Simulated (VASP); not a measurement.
A run of VASP 6.6.1:

File INCAR:

```
ALGO = Normal
EDIFF = 1E-7
EDIFFG = -0.002
ENCUT = 520
GGA = CA
GGA_COMPAT = F
IBRION = 2
ISIF = 2
ISMEAR = 0
LASPH = T
LCHARG = F
LREAL = F
LWAVE = F
NELM = 120
NELMIN = 4
NSW = 60
PREC = Accurate
SIGMA = 0.02
```

The input KPOINTS:

```
k-points
0
Gamma
  6 6 6
```

The input POSCAR:

```
MgS
1.0
   -0.0207984959      2.5499360604      2.5499360604
    2.5499360604     -0.0207984959      2.5499360604
    2.5499360604      2.5499360604     -0.0207984959
Mg S
1 1
Direct
    0.0000000000      0.0000000000      0.0000000000
    0.5000000000      0.5000000000      0.5000000000
```

Potentials or basis: VASP PAW LDA potentials, release 64 (Mg, S).

Run with:

```bash
$ cat potpaw_LDA.64/Mg/POTCAR potpaw_LDA.64/S/POTCAR > POTCAR
$ mpirun -np 1 vasp_std > vasp.out
```

Hardware: 1 thread of Intel(R) Xeon(R) Processor (Emerald Rapids) (shared host).

**Question.** How long does it take, and how much memory?

**Answer.** Run time: 12 s on 1 thread of Intel(R) Xeon(R) Processor (Emerald Rapids), with other jobs on the host, peak memory 0.14 GiB. Counts: scf iterations 12, k points 32, ion steps 1.
